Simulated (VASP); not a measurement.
# Ir (Fm-3m) in VASP: notebook

Ir is run at these levels: r2SCAN; tasks: relaxation of cell and atoms, single point.

Everything below comes from runs of VASP 6.6.1. Logs are shortened: lines on timing, memory, paths and dates and some standing lists are left out, and cuts for length are marked.

## Step 1: The cell of the first run

The structure is cubic, space group Fm-3m (No. 225). The conventional cell has a = 3.831 Å, b = 3.831 Å, c = 3.831 Å, α = 90.00°, β = 90.00°, γ = 90.00°. Ir (site symmetry m-3m) has 12 Ir at 2.71 Å within 3.6 Å.

## Step 2: Relaxation of cell and atoms, r2SCAN

POSCAR reads:

```
Ir
1.0
    0.0000000000      1.9156000000      1.9156000000
    1.9156000000      0.0000000000      1.9156000000
    1.9156000000      1.9156000000      0.0000000000
Ir
1
Direct
    0.0000000000      0.0000000000      0.0000000000
```

INCAR.step1 reads:

```
PREC = Accurate ; ENCUT = 550
ISMEAR = 1 ; SIGMA = 0.1
LREAL = False ; LASPH = True
NELM = 120 ; GGA = PE
ALGO = Normal ; EDIFF = 1E-5
LWAVE = True ; LCHARG = False
GGA_COMPAT = False ; IBRION = 2
ISIF = 3 ; EDIFFG = -0.005
NELMIN = 4 ; NSW = 100
```

INCAR.step2 reads:

```
PREC = Accurate ; ENCUT = 550
EDIFF = 1E-7 ; ISMEAR = 1
SIGMA = 0.1 ; LREAL = False
LASPH = True ; NELM = 120
ALGO = Normal ; ISIF = 3
LWAVE = False ; LCHARG = False
METAGGA = R2SCAN ; LMIXTAU = True
IBRION = 2 ; NSW = 100
EDIFFG = -0.005 ; ISTART = 1
GGA_COMPAT = False ; NELMIN = 4
```

KPOINTS reads:

```
Automatic mesh
0
Gamma
  12 12 12
```

Potentials or basis: VASP PAW PBE potentials, release 64 (Ir).

On the command line:

```
$ cat potpaw_PBE.64/Ir/POTCAR > POTCAR
$ cp INCAR.step1 INCAR
$ mpirun -np 1 vasp_std > vasp.out
$ cp INCAR.step2 INCAR
$ mpirun -np 1 vasp_std > vasp.out
```

OUTCAR:

```text
PREC = Accurate
   ENCUT = 550
   EDIFF = 1E-7
   ISMEAR = 1
   LREAL = False
   LASPH = True
   NELM = 120
   ISIF = 3
   METAGGA = R2SCAN
   IBRION = 2
   NSW = 100
   EDIFFG = -0.005
   ISTART = 1
   NELMIN = 4

 ion  position               nearest neighbor table
   1  0.000  0.000  0.000-

  LATTYP: Found a face centered cubic cell.
 ALAT       =     3.8312000000

  Lattice vectors:

 A1 = (   0.0000000000,   1.9156000000,   1.9156000000)
 A2 = (   1.9156000000,   0.0000000000,   1.9156000000)
 A3 = (   1.9156000000,   1.9156000000,   0.0000000000)

Analysis of symmetry for initial positions (statically):
=====================================================================
 Subroutine PRICEL returns:
 Original cell was already a primitive cell.

 Routine SETGRP: Setting up the symmetry group for a
 face centered cubic supercell.

 Subroutine GETGRP returns: Found 48 space group operations
 (whereof 48 operations were pure point group operations)
 out of a pool of 48 trial point group operations.

The static configuration has the point symmetry O_h .

Analysis of symmetry for dynamics (positions and initial velocities):
=====================================================================
 Subroutine PRICEL returns:
 Original cell was already a primitive cell.

 Routine SETGRP: Setting up the symmetry group for a
 face centered cubic supercell.

 Subroutine GETGRP returns: Found 48 space group operations
 (whereof 48 operations were pure point group operations)
 out of a pool of 48 trial point group operations.

The dynamic configuration has the point symmetry O_h .

 Subroutine INISYM returns: Found 48 space group operations
 (whereof 48 operations are pure point group operations),
 and found     1 'primitive' translations

----------------------------------------------------------------------------------------

                                     Primitive cell

  volume of cell :      14.0587

  direct lattice vectors                    reciprocal lattice vectors
     0.000000000  1.915600000  1.915600000    -0.261014826  0.261014826  0.261014826
     1.915600000  0.000000000  1.915600000     0.261014826 -0.261014826  0.261014826
     1.915600000  1.915600000  0.000000000     0.261014826  0.261014826 -0.261014826

  length of vectors
     2.709067500  2.709067500  2.709067500     0.452090940  0.452090940  0.452090940

  position of ions in fractional coordinates (direct lattice)
     0.000000000  0.000000000  0.000000000

  ion indices of the primitive-cell ions
   primitive index   ion index
                 1           1

----------------------------------------------------------------------------------------

 KPOINTS: Automatic mesh

Automatic generation of k-mesh.
 Grid dimensions read from file:
 generate k-points for:   12   12   12

 Generating k-lattice:

  Cartesian coordinates                     Fractional coordinates (reciprocal lattice)
    -0.021751235  0.021751235  0.021751235     0.083333333  0.000000000  0.000000000
     0.021751235 -0.021751235  0.021751235     0.000000000  0.083333333  0.000000000
     0.021751235  0.021751235 -0.021751235     0.000000000  0.000000000  0.083333333

  Length of vectors
     0.037674245  0.037674245  0.037674245

  Shift w.r.t. Gamma in fractional coordinates (k-lattice)
     0.000000000  0.000000000  0.000000000

 Subroutine IBZKPT returns following result:
 ===========================================

 Found     72 irreducible k-points:

 Following reciprocal coordinates:
            Coordinates               Weight
  0.000000  0.000000  0.000000      1.000000
  0.083333  0.000000  0.000000      8.000000
  0.166667  0.000000  0.000000      8.000000
  0.250000  0.000000  0.000000      8.000000
  0.333333  0.000000  0.000000      8.000000
  0.416667  0.000000  0.000000      8.000000
[... 16 lines left out ...]
  0.500000  0.166667  0.000000     24.000000
 -0.416667  0.166667  0.000000     24.000000
 [... further k-points ...]
   k-points           NKPTS =     72   k-points in BZ     NKDIM =     72   number of bands    NBANDS=      8
   number of dos      NEDOS =    301   number of ions     NIONS =      1
   total plane-waves  NPLWV =  13824
   dimension x,y,z NGX =    24 NGY =   24 NGZ =   24
   dimension x,y,z NGXF=    48 NGYF=   48 NGZF=   48
   ions per type =               1
   NGX,Y,Z   is equivalent  to a cutoff of  14.73, 14.73, 14.73 a.u.
   NGXF,Y,Z  is equivalent  to a cutoff of  29.46, 29.46, 29.46 a.u.
 SYSTEM =  unknown system
   PREC   = accura    normal or accurate (medium, high low for compatibility)
   ISTART =      1    job   : 0-new  1-cont  2-samecut
   ICHARG =      0    charge: 1-file 2-atom 10-const
   ISPIN  =      1    spin polarized calculation?
   LNONCOLLINEAR =      F non collinear calculations
   LSORBIT =      F    spin-orbit coupling
   LASPH  =      T    aspherical Exc in radial PAW
   ENCUT  =  550.0 eV  40.42 Ry    6.36 a.u.   5.18  5.18  5.18*2*pi/ulx,y,z
   NELM   =    120;   NELMIN=  4; NELMDL=  0     # of ELM steps
   EDIFF  = 0.1E-06   stopping-criterion for ELM
   LREAL  =      F    real-space projection
   EDIFFG = -.5E-02   stopping-criterion for IOM
   NSW    =    100    number of steps for IOM
   IBRION =      2    ionic relax: 0-MD 1-quasi-New 2-CG
   NFREE  =      1    steps in history (QN), initial steepest desc. (CG)
   ISIF   =      3    stress and relaxation
   ISYM   =      2    0-nonsym 1-usesym 2-fastsym
   POTIM  = 0.5000    time-step for ionic-motion
   TEBEG  =    0.0;   TEEND  =   0.0 temperature during run
   PSTRESS=    0.0 pullay stress
   NELECT =       9.0000    total number of electrons
   NUPDOWN=      -1.0000    fix difference up-down
   EMIN   =  10.00;   EMAX   =-10.00  energy-range for DOS
   EFERMI =   0.00;   METHOD = LEGACY
   ISMEAR =     1;   SIGMA  =   0.10  broadening in eV -4-tet -1-fermi 0-gaus
   EFERMI_NEDOS =   21; number of points for ismear=-14 and -15
   IALGO  =     38    algorithm
   IMIX   =      4    mixing-type and parameters
     AMIX     =   0.40;   BMIX     =  1.00
     AMIX_MAG =   1.60;   BMIX_MAG =  1.00
  volume/ion in A,a.u.               =      14.06        94.87
  Fermi-wavevector in a.u.,A,eV,Ry     =   1.410937  2.666284 27.085691  1.990742
  Thomas-Fermi vector in A             =   2.532839
   LORBIT       =      0    0 simple, 1 ext, 2 COOP (PROOUT), +10 PAW based schemes
   METAGGA = R2SCAN    functional components
   LHFCALC =     F    Hartree Fock is set to
   AEXX    =    0.0000 exact exchange contribution
   IVDW    =     0    specifies the selected vdW correction
   LEPSILON=     F    determine dielectric tensor
   LRPA    =     F    only Hartree local field effects (RPA)
 conjugate gradient relaxation of ions
 non-spin polarized calculation
 Methfessel and Paxton  Order N= 1 SIGMA  =   0.10
  energy-cutoff  :      550.00
  volume of cell :       14.06
 maximum number of plane-waves:       424
 NGX is ok and might be reduce to    24

--------------------------------------- Ionic step        1  -------------------------------------------

 number of electron       9.0000000 magnetization

 Free energy of the ion-electron system (eV)
  ---------------------------------------------------
  ext. energy  EPLUGINS =         0.00000000
  ---------------------------------------------------
  free energy    TOTEN  =       -52.37942770 eV

  energy without entropy =      -52.38029521  energy(sigma->0) =      -52.37971687

------------------------ aborting loop because EDIFF is reached ----------------------------------------

  FORCE on cell =-STRESS in cart. coord.  units (eV):
  Direction    XX          YY          ZZ          XY          YZ          ZX
  --------------------------------------------------------------------------------------
  -------------------------------------------------------------------------------------
  Total        0.5384825      0.5384825      0.5384825     -0.0000000      0.0000000      0.0000000
  in kB       61.3673938     61.3673938     61.3673938     -0.0000000      0.0000000      0.0000000
  external PRESSURE =      61.3673938 kB  Pullay stress =       0.0000000 kB

 VOLUME and BASIS-vectors are now :
 -----------------------------------------------------------------------------
  energy-cutoff  :      550.00
  volume of cell :       14.06
      direct lattice vectors                 reciprocal lattice vectors
     0.000000000  1.915600000  1.915600000    -0.261014826  0.261014826  0.261014826
     1.915600000  0.000000000  1.915600000     0.261014826 -0.261014826  0.261014826
     1.915600000  1.915600000  0.000000000     0.261014826  0.261014826 -0.261014826

 POSITION                                       TOTAL-FORCE (eV/Angst)
 -----------------------------------------------------------------------------------
      0.00000      0.00000      0.00000         0.000000     -0.000000      0.000000
 -----------------------------------------------------------------------------------
    total drift:                               -0.000000      0.000000     -0.000000

  FREE ENERGIE OF THE ION-ELECTRON SYSTEM (eV)
  ---------------------------------------------------
  free  energy   TOTEN  =       -52.3794276964 eV

  energy  without entropy=      -52.3802952132  energy(sigma->0) =      -52.37971687

--------------------------------------- Ionic step        2  -------------------------------------------

 number of electron       9.0000001 magnetization

 E-fermi :   9.0326     XC(G=0): -14.8435

 val. band max:        8.9998982521   @ k =  -0.2500   0.0833   0.0000
 cond. band min:       9.0357721155   @ k =  -0.3333   0.3333   0.0000
 fundamental gap:      0.0358738635
 Fermi energy:         9.0326489338

 k-point     1 :       0.0000    0.0000    0.0000
  band No.  band energies     occupation
      1      -1.7719      2.00000
      2       5.3978      2.00000
      3       5.3978      2.00000
      4       5.3978      2.00000
      5       7.8117      2.00000
      6       7.8117      2.00000
      7      24.2246      0.00000
      8      29.6488      0.00000

 k-point     2 :       0.0833    0.0000    0.0000
  band No.  band energies     occupation
      1      -1.4743      2.00000
      2       5.2504      2.00000
      3       5.5203      2.00000
      4       5.5203      2.00000
      5       7.7416      2.00000
      6       7.7416      2.00000
      7      24.7035      0.00000
      8      28.2319      0.00000
[... 299 lines left out ...]
 POSITION                                       TOTAL-FORCE (eV/Angst)
 -----------------------------------------------------------------------------------
      0.00000      0.00000      0.00000        -0.000000     -0.000000      0.000000
 -----------------------------------------------------------------------------------
    total drift:                               -0.000000      0.000000     -0.000000

  FREE ENERGIE OF THE ION-ELECTRON SYSTEM (eV)
  ---------------------------------------------------
  free  energy   TOTEN  =       -52.3834990220 eV

  energy  without entropy=      -52.3843726693  energy(sigma->0) =      -52.38379024

--------------------------------------- Ionic step        4  -------------------------------------------

 number of electron       9.0000000 magnetization

 Free energy of the ion-electron system (eV)
  ---------------------------------------------------
  ext. energy  EPLUGINS =         0.00000000
  ---------------------------------------------------
  free energy    TOTEN  =       -52.38350301 eV

  energy without entropy =      -52.38437667  energy(sigma->0) =      -52.38379423

 E-fermi :  10.0771     XC(G=0): -15.2667

 val. band max:       10.0719463555   @ k =  -0.3333   0.3333   0.0000
 cond. band min:      10.1765506463   @ k =   0.3333   0.1667   0.0833
 fundamental gap:      0.1046042908
 Fermi energy:        10.0770865356

 k-point     1 :       0.0000    0.0000    0.0000
  band No.  band energies     occupation
      1      -1.4111      2.00000
      2       6.0696      2.00000
      3       6.0696      2.00000
      4       6.0696      2.00000
      5       8.7435      2.00000
      6       8.7435      2.00000
      7      25.1442      0.00000
      8      30.9458      0.00000

 k-point     2 :       0.0833    0.0000    0.0000
  band No.  band energies     occupation
      1      -1.0941      2.00000
      2       5.9052      2.00000
      3       6.2033      2.00000
      4       6.2033      2.00000
      5       8.6627      2.00000
      6       8.6627      2.00000
      7      25.6759      0.00000
      8      29.4961      0.00000
[... 264 lines left out ...]
 POSITION                                       TOTAL-FORCE (eV/Angst)
 -----------------------------------------------------------------------------------
      0.00000      0.00000      0.00000         0.000000      0.000000      0.000000
 -----------------------------------------------------------------------------------
    total drift:                                0.000000     -0.000000     -0.000000

  FREE ENERGIE OF THE ION-ELECTRON SYSTEM (eV)
  ---------------------------------------------------
  free  energy   TOTEN  =       -52.3835030147 eV

  energy  without entropy=      -52.3843766720  energy(sigma->0) =      -52.38379423

 reached required accuracy - stopping structural energy minimisation
```

It took 2.6 min on 1 thread of Intel Xeon 8481C, shared host; peak memory 0.16 GiB.

What came out:

```
Free energy                           : -52.3835 eV
Relaxed volume                        : 14.28 Å³/atom
Relaxed cell                          : a = 2.723 Å, b = 2.723 Å, c = 2.723 Å, α = 60.00°, β = 60.00°, γ = 60.00°
Space group after relaxing (to 0.1 Å) : Fm-3m (No. 225)
Energy gained by relaxing             : 4.1 meV/atom
Ionic steps                           : 4
Pressure after relaxing               : 0.0 GPa
Band gap on the k mesh                : zero (an odd number of electrons rules out a gap without spin polarisation)
```

Step by step:
```
step  energy change (eV)  largest force (eV/Å)  pressure (GPa)  volume (Å³)
   1              0.0000                0.0000            6.14        14.06
   2              0.0561                0.0000          -19.92        15.18
   3             -0.0041                0.0000           -0.16        14.28
   4             -0.0041                0.0000            0.00        14.28
```

Final structure:
```yaml
crystal:
  lattice:
    - [0.00000, 1.92549, 1.92549]
    - [1.92549, 0.00000, 1.92549]
    - [1.92549, 1.92549, 0.00000]
  atoms:
    - { symbol: Ir, position: [0.00000, 0.00000, 0.00000] }
```

Caveat: the PAW data sets were made with another functional, which shifts forces and pressure a little; spin-orbit coupling is left out, which moves the levels of the heavy elements.

## Step 3: Single point, r2SCAN

This run uses another cell than the first one, of 14.11 Å³/atom.

POSCAR reads:

```
Ir
1.0
    0.0000000000      1.9180427204      1.9180427204
    1.9180427204      0.0000000000      1.9180427204
    1.9180427204      1.9180427204      0.0000000000
Ir
1
Direct
    0.0000000000      0.0000000000      0.0000000000
```

INCAR.step1 reads:

```
ALGO = Normal
EDIFF = 1E-5
ENCUT = 550
GGA = PE
GGA_COMPAT = False
ISMEAR = 1
LASPH = True
LCHARG = False
LREAL = False
LWAVE = True
NBANDS = 10
NELM = 120
PREC = Accurate
SIGMA = 0.1
```

INCAR.step2 reads:

```
ALGO = Normal
EDIFF = 1E-6
ENCUT = 550
GGA_COMPAT = False
ISIF = 2
ISMEAR = 1
ISTART = 1
LASPH = True
LCHARG = False
LMIXTAU = True
LREAL = False
LWAVE = False
METAGGA = R2SCAN
NBANDS = 10
NELM = 120
PREC = Accurate
SIGMA = 0.1
```

KPOINTS reads:

```
k-points
0
Gamma
  12 12 12
```

Potentials or basis: VASP PAW PBE potentials, release 64 (Ir).

On the command line:

```
$ cat potpaw_PBE.64/Ir/POTCAR > POTCAR
$ cp INCAR.step1 INCAR
$ mpirun -np 1 vasp_std > vasp.out
$ cp INCAR.step2 INCAR
$ mpirun -np 1 vasp_std > vasp.out
```

OUTCAR:

```text
EDIFF = 1E-6
   ENCUT = 550
   ISIF = 2
   ISMEAR = 1
   ISTART = 1
   LASPH = True
   LREAL = False
   METAGGA = R2SCAN
   NELM = 120
   PREC = Accurate

 ion  position               nearest neighbor table
   1  0.000  0.000  0.000-

  LATTYP: Found a face centered cubic cell.
 ALAT       =     3.8360854408

  Lattice vectors:

 A1 = (   0.0000000000,   1.9180427204,   1.9180427204)
 A2 = (   1.9180427204,   0.0000000000,   1.9180427204)
 A3 = (   1.9180427204,   1.9180427204,   0.0000000000)
[... 491 lines left out ...]
     10      30.7823      0.00000

 [... further k-points ...]

------------------------ aborting loop because EDIFF is reached ----------------------------------------

  FORCE on cell =-STRESS in cart. coord.  units (eV):
  Direction    XX          YY          ZZ          XY          YZ          ZX
  --------------------------------------------------------------------------------------
  -------------------------------------------------------------------------------------
  Total        0.4023140      0.4023140      0.4023140     -0.0000000      0.0000000      0.0000000
  in kB       45.6741907     45.6741907     45.6741907     -0.0000000      0.0000000      0.0000000
  external PRESSURE =      45.6741907 kB  Pullay stress =       0.0000000 kB

 VOLUME and BASIS-vectors are now :
 -----------------------------------------------------------------------------
  energy-cutoff  :      550.00
  volume of cell :       14.11
      direct lattice vectors                 reciprocal lattice vectors
     0.000000000  1.918042720  1.918042720    -0.260682411  0.260682411  0.260682411
     1.918042720  0.000000000  1.918042720     0.260682411 -0.260682411  0.260682411
     1.918042720  1.918042720  0.000000000     0.260682411  0.260682411 -0.260682411

 POSITION                                       TOTAL-FORCE (eV/Angst)
 -----------------------------------------------------------------------------------
      0.00000      0.00000      0.00000        -0.000000     -0.000000      0.000000
 -----------------------------------------------------------------------------------
    total drift:                               -0.000000      0.000000     -0.000000

  FREE ENERGIE OF THE ION-ELECTRON SYSTEM (eV)
  ---------------------------------------------------
  free  energy   TOTEN  =       -52.3812206247 eV

  energy  without entropy=      -52.3820919485  energy(sigma->0) =      -52.38151107
```

It took 32 s on 1 thread of Intel Xeon 8481C, shared host; peak memory 0.15 GiB.

What came out:

* Free energy: -52.3812 eV
* Pressure: 4.6 GPa
* Band gap on the k mesh: zero (an odd number of electrons rules out a gap without spin polarisation)

Levels at points of the mesh, in eV from the Fermi level:
| k point | band 2 | band 3 | band 4 | band 5 | band 6 | band 7 |
| --- | --- | --- | --- | --- | --- | --- |
| (0.00, 0.00, 0.00) | -4.08 | -4.08 | -4.08 | -1.36 | -1.36 | 15.04 |
| (0.50, 0.00, 0.00) | -4.23 | -4.23 | -0.77 | 0.87 | 0.87 | 7.63 |
| (0.50, 0.50, 0.00) | -7.72 | 0.78 | 1.51 | 1.51 | 1.72 | 11.05 |

Caveat: the cell stands under pressure; the PAW data sets were made with another functional, which shifts forces and pressure a little; spin-orbit coupling is left out, which moves the levels of the heavy elements.

The gap in the log of VASP goes by the Fermi energy; the results here count the filled bands.